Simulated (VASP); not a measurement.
# GaN (P6_3/mmc) in VASP: settings compared, part 2 of 2

VASP 6.6.1. Earlier steps stand in the parts before.

### 5 Single point, LDA

This run uses another cell than the first one, of 9.59 Å³/atom.

Input file INCAR:

```
  PREC = Accurate
  ENCUT = 520
  EDIFF = 1E-7
  ISMEAR = 0
  SIGMA = 0.01
  LREAL = False
  LASPH = True
  NELM = 80
  ALGO = Normal
  ISIF = 2
  LWAVE = False
  LCHARG = False
  NBANDS = 26
```

Input file KPOINTS:

```
regular mesh
0
Gamma
  12 12 6
```

Input file POSCAR:

```
GaN
1.0
    2.9672035366      0.0000000000      0.0000000000
   -1.4836017683      2.5696736409      0.0000000000
    0.0000000000      0.0000000000      5.0329255204
Ga N
2 2
Direct
    0.0000000000      0.0000000000      0.0000000000
    0.0000000000      0.0000000000      0.5000000000
    0.3333333333      0.6666666667      0.2500000000
    0.6666666667      0.3333333333      0.7500000000
```

Potentials or basis: VASP PAW LDA potentials, release 64 (Ga_d, N).

Command:

```bash
$ cat potpaw_LDA.64/Ga_d/POTCAR potpaw_LDA.64/N/POTCAR > POTCAR
$ mpirun -np 1 vasp_std > vasp.out
```

OUTCAR:

```text
PREC = Accurate
   ENCUT = 520
   EDIFF = 1E-7
   ISMEAR = 0
   LREAL = False
   LASPH = True
   NELM = 80
   ISIF = 2

 ion  position               nearest neighbor table
   1  0.000  0.000  0.000-   3 2.13   4 2.13   4 2.13   3 2.13   4 2.13   3 2.13   2 2.52   2 2.52

   2  0.000  0.000  0.500-   3 2.13   4 2.13   4 2.13   3 2.13   4 2.13   3 2.13   1 2.52   1 2.52

   3  0.333  0.667  0.250-   1 2.13   2 2.13   1 2.13   2 2.13   1 2.13   2 2.13
   4  0.667  0.333  0.750-   1 2.13   2 2.13   1 2.13   2 2.13   1 2.13   2 2.13

  LATTYP: Found a hexagonal cell.
 ALAT       =     2.9672035366
 C/A-ratio  =     1.6961847943

  Lattice vectors:

 A1 = (   2.9672035366,   0.0000000000,   0.0000000000)
 A2 = (  -1.4836017683,   2.5696736409,   0.0000000000)
 A3 = (   0.0000000000,   0.0000000000,   5.0329255204)

Analysis of symmetry for initial positions (statically):
=====================================================================
 Subroutine PRICEL returns:
 Original cell was already a primitive cell.

 Routine SETGRP: Setting up the symmetry group for a
 hexagonal supercell.

 Subroutine GETGRP returns: Found 24 space group operations
 (whereof 12 operations were pure point group operations)
 out of a pool of 24 trial point group operations.

The static configuration has the point symmetry D_3d.
 The point group associated with its full space group is D_6h.

Analysis of symmetry for dynamics (positions and initial velocities):
=====================================================================
 Subroutine PRICEL returns:
 Original cell was already a primitive cell.

 Routine SETGRP: Setting up the symmetry group for a
 hexagonal supercell.

 Subroutine GETGRP returns: Found 24 space group operations
 (whereof 12 operations were pure point group operations)
 out of a pool of 24 trial point group operations.

The dynamic configuration has the point symmetry D_3d.
 The point group associated with its full space group is D_6h.

 Subroutine INISYM returns: Found 24 space group operations
 (whereof 12 operations are pure point group operations),
 and found     1 'primitive' translations

----------------------------------------------------------------------------------------

                                     Primitive cell

  volume of cell :      38.3748

  direct lattice vectors                    reciprocal lattice vectors
     2.967203537  0.000000000  0.000000000     0.337017662  0.194577238  0.000000000
    -1.483601768  2.569673641  0.000000000     0.000000000  0.389154476  0.000000000
     0.000000000  0.000000000  5.032925520     0.000000000  0.000000000  0.198691595

  length of vectors
     2.967203537  2.967203537  5.032925520     0.389154476  0.389154476  0.198691595

  position of ions in fractional coordinates (direct lattice)
     0.000000000  0.000000000  0.000000000
     0.000000000  0.000000000  0.500000000
     0.333333333  0.666666667  0.250000000
     0.666666667  0.333333333  0.750000000

  ion indices of the primitive-cell ions
   primitive index   ion index
                 1           1
                 2           2
                 3           3
[... 23 lines left out ...]
 Subroutine IBZKPT returns following result:
 ===========================================

 Found     76 irreducible k-points:

 Following reciprocal coordinates:
            Coordinates               Weight
  0.000000  0.000000  0.000000      1.000000
  0.083333  0.000000  0.000000      6.000000
  0.166667  0.000000  0.000000      6.000000
  0.250000  0.000000  0.000000      6.000000
  0.333333 -0.000000  0.000000      6.000000
  0.416667  0.000000  0.000000      6.000000
[... 16 lines left out ...]
  0.250000  0.000000  0.166667     12.000000
  0.333333 -0.000000  0.166667     12.000000
 [... further k-points ...]
   k-points           NKPTS =     76   k-points in BZ     NKDIM =     76   number of bands    NBANDS=     26
   number of dos      NEDOS =    301   number of ions     NIONS =      4
   total plane-waves  NPLWV =  23040
   dimension x,y,z NGX =    24 NGY =   24 NGZ =   40
   dimension x,y,z NGXF=    48 NGYF=   48 NGZF=   80
   ions per type =               2   2
   NGX,Y,Z   is equivalent  to a cutoff of  13.45, 13.45, 13.21 a.u.
   NGXF,Y,Z  is equivalent  to a cutoff of  26.89, 26.89, 26.43 a.u.
 SYSTEM =  unknown system
   PREC   = accura    normal or accurate (medium, high low for compatibility)
   ISTART =      0    job   : 0-new  1-cont  2-samecut
   ICHARG =      2    charge: 1-file 2-atom 10-const
   ISPIN  =      1    spin polarized calculation?
   LNONCOLLINEAR =      F non collinear calculations
   LSORBIT =      F    spin-orbit coupling
   LASPH  =      T    aspherical Exc in radial PAW
   ENCUT  =  520.0 eV  38.22 Ry    6.18 a.u.   5.52  5.52  9.36*2*pi/ulx,y,z
   NELM   =     80;   NELMIN=  2; NELMDL= -5     # of ELM steps
   EDIFF  = 0.1E-06   stopping-criterion for ELM
   LREAL  =      F    real-space projection
   EDIFFG = 0.1E-05   stopping-criterion for IOM
   NSW    =      0    number of steps for IOM
   IBRION =     -1    ionic relax: 0-MD 1-quasi-New 2-CG
   NFREE  =      0    steps in history (QN), initial steepest desc. (CG)
   ISIF   =      2    stress and relaxation
   ISYM   =      2    0-nonsym 1-usesym 2-fastsym
   POTIM  = 0.5000    time-step for ionic-motion
   TEBEG  =    0.0;   TEEND  =   0.0 temperature during run
   PSTRESS=    0.0 pullay stress
   NELECT =      36.0000    total number of electrons
   NUPDOWN=      -1.0000    fix difference up-down
   EMIN   =  10.00;   EMAX   =-10.00  energy-range for DOS
   EFERMI =   0.00;   METHOD = LEGACY
   ISMEAR =     0;   SIGMA  =   0.01  broadening in eV -4-tet -1-fermi 0-gaus
   EFERMI_NEDOS =   21; number of points for ismear=-14 and -15
   IALGO  =     38    algorithm
   IMIX   =      4    mixing-type and parameters
     AMIX     =   0.40;   BMIX     =  1.00
     AMIX_MAG =   1.60;   BMIX_MAG =  1.00
  volume/ion in A,a.u.               =       9.59        64.74
  Fermi-wavevector in a.u.,A,eV,Ry     =   1.602607  3.028488 34.944516  2.568349
  Thomas-Fermi vector in A             =   2.699401
   LORBIT       =      0    0 simple, 1 ext, 2 COOP (PROOUT), +10 PAW based schemes
   GGA     = CA    functional components
   LHFCALC =     F    Hartree Fock is set to
   AEXX    =    0.0000 exact exchange contribution
   IVDW    =     0    specifies the selected vdW correction
   LEPSILON=     F    determine dielectric tensor
   LRPA    =     F    only Hartree local field effects (RPA)
 non-spin polarized calculation
 Gauss-broadening in eV      SIGMA  =   0.01
  energy-cutoff  :      520.00
  volume of cell :       38.37
 maximum number of plane-waves:      1053
 NGX is ok and might be reduce to    24

 number of electron      36.0000032 magnetization

 Free energy of the ion-electron system (eV)
  ---------------------------------------------------
  ext. energy  EPLUGINS =         0.00000000
  ---------------------------------------------------
  free energy    TOTEN  =       -25.58802836 eV

  energy without entropy =      -25.58802836  energy(sigma->0) =      -25.58802836

 E-fermi :   7.6572     XC(G=0): -13.3573

 val. band max:        7.5711607956   @ k =   0.1667   0.0000   0.0000
 cond. band min:       8.6610121662   @ k =   0.3333   0.3333   0.0000
 fundamental gap:      1.0898513706
 Fermi energy:         7.6572433883

 k-point     1 :       0.0000    0.0000    0.0000
  band No.  band energies     occupation
      1      -9.6426      2.00000
      2      -7.1654      2.00000
      3      -6.9074      2.00000
      4      -6.9074      2.00000
      5      -6.7402      2.00000
      6      -6.7402      2.00000
[... 685 lines left out ...]
     25      18.1567      0.00000
     26      20.5635      0.00000

 [... further k-points ...]

------------------------ aborting loop because EDIFF is reached ----------------------------------------

  FORCE on cell =-STRESS in cart. coord.  units (eV):
  Direction    XX          YY          ZZ          XY          YZ          ZX
  --------------------------------------------------------------------------------------
  -------------------------------------------------------------------------------------
  Total       -1.0132419     -1.0132419     -1.1641682      0.0000000      0.0000000      0.0000000
  in kB      -42.3036555    -42.3036555    -48.6049495      0.0000000      0.0000000      0.0000000
  external PRESSURE =     -44.4040869 kB  Pullay stress =       0.0000000 kB

 VOLUME and BASIS-vectors are now :
 -----------------------------------------------------------------------------
  energy-cutoff  :      520.00
  volume of cell :       38.37
      direct lattice vectors                 reciprocal lattice vectors
     2.967203537  0.000000000  0.000000000     0.337017662  0.194577238  0.000000000
    -1.483601768  2.569673641  0.000000000     0.000000000  0.389154476  0.000000000
     0.000000000  0.000000000  5.032925520     0.000000000  0.000000000  0.198691595

 POSITION                                       TOTAL-FORCE (eV/Angst)
 -----------------------------------------------------------------------------------
      0.00000      0.00000      0.00000        -0.000000      0.000000      0.000000
      0.00000      0.00000      2.51646        -0.000000      0.000000      0.000000
     -0.00000      1.71312      1.25823        -0.000000      0.000000      0.000000
      1.48360      0.85656      3.77469         0.000000     -0.000000     -0.000000
 -----------------------------------------------------------------------------------
    total drift:                               -0.000000      0.000000      0.000000

  FREE ENERGIE OF THE ION-ELECTRON SYSTEM (eV)
  ---------------------------------------------------
  free  energy   TOTEN  =       -25.5880283595 eV

  energy  without entropy=      -25.5880283595  energy(sigma->0) =      -25.58802836
```

OSZICAR:

```text
N       E                     dE             d eps       ncg     rms          rms(c)
DAV:   1     0.247735972939E+03    0.24774E+03   -0.17806E+04  4604   0.268E+03
DAV:   2     0.412159493230E+00   -0.24732E+03   -0.23439E+03  4312   0.466E+02
DAV:   3    -0.282853877034E+02   -0.28698E+02   -0.28277E+02  4610   0.131E+02
DAV:   4    -0.290575941080E+02   -0.77221E+00   -0.76827E+00  4562   0.225E+01
DAV:   5    -0.290720657454E+02   -0.14472E-01   -0.14452E-01  4876   0.310E+00    0.988E+00
DAV:   6    -0.256615146680E+02    0.34106E+01   -0.87169E+00  6796   0.498E+01    0.309E+00
DAV:   7    -0.256424154156E+02    0.19099E-01   -0.81253E-01  4232   0.769E+00    0.220E+00
DAV:   8    -0.255997224589E+02    0.42693E-01   -0.16102E-01  5448   0.353E+00    0.105E+00
DAV:   9    -0.255877635583E+02    0.11959E-01   -0.30171E-02  6112   0.264E+00    0.266E-01
DAV:  10    -0.255880882977E+02   -0.32474E-03   -0.32974E-03  4286   0.383E-01    0.196E-01
DAV:  11    -0.255880354118E+02    0.52886E-04   -0.21456E-04  5816   0.327E-01    0.553E-02
DAV:  12    -0.255880341871E+02    0.12246E-05   -0.23618E-05  4190   0.343E-02    0.491E-02
DAV:  13    -0.255880323732E+02    0.18139E-05   -0.11953E-06  5762   0.811E-03    0.405E-02
DAV:  14    -0.255880289116E+02    0.34616E-05   -0.22196E-05  5380   0.340E-02    0.176E-02
DAV:  15    -0.255880286352E+02    0.27640E-06   -0.12726E-06  5232   0.114E-02    0.111E-02
DAV:  16    -0.255880283509E+02    0.28433E-06   -0.72946E-07  3864   0.687E-03    0.459E-04
DAV:  17    -0.255880283595E+02   -0.86229E-08   -0.16675E-07  2694   0.244E-03
   1 F= -.25588028E+02 E0= -.25588028E+02  d E =-.257583E-36
```

Wall time 82 s (1 thread of Intel Xeon Platinum 8488C (Sapphire Rapids), shared host); peak memory 0.18 GiB.

Results:

| Quantity | Value |
| --- | --- |
| Free energy | -25.5880 eV |
| Pressure | -4.4 GPa |
| Band gap on the k mesh | 1.09 eV (least direct gap 1.83 eV) |

Stress tensor (GPa, compression positive):
```
-4.23  0.00  0.00
 0.00 -4.23  0.00
 0.00  0.00 -4.86
```

Caveat: the cell stands under tension.

### 6 Overview

```tsv
level	potentials or basis	cell	k mesh	smearing	gap on the mesh (eV)	pressure (GPa)
LDA	VASP PAW LDA potentials, release 64 (Ga_d, N)	a = 2.942, b = 2.942, c = 4.993 Å, angles 90.0, 90.0, 120.0°, 4 atoms	12 × 12 × 4	fermi-dirac 0.02 eV	1.24	1.4
PBEsol	VASP PAW PBE potentials, release 64 (Ga_d, N)	a = 2.969, b = 2.969, c = 5.041 Å, angles 90.0, 90.0, 120.0°, 4 atoms	12 × 12 × 4	fermi-dirac 0.02 eV	1.20	0.4
PBE	VASP PAW PBE potentials, release 64 (Ga_d, N)	a = 2.967, b = 2.967, c = 5.033 Å, angles 90.0, 90.0, 120.0°, 4 atoms	12 × 12 × 6	fermi-dirac 0.02 eV	1.32	9.0
LDA	VASP PAW LDA potentials, release 64 (Ga_d, N)	a = 2.967, b = 2.967, c = 5.033 Å, angles 90.0, 90.0, 120.0°, 4 atoms	12 × 12 × 6	gaussian 0.01 eV	1.09	-4.4
```

Alike in all rows: task single point; no spin polarisation; cutoff (eV) 520.

Caveats: the PAW data sets were made with another functional, which shifts forces and pressure a little (at least some runs); the cell stands under pressure (at least some runs); the cell stands under tension (at least some runs).

Absolute energies hang on the potentials; compare differences alone.
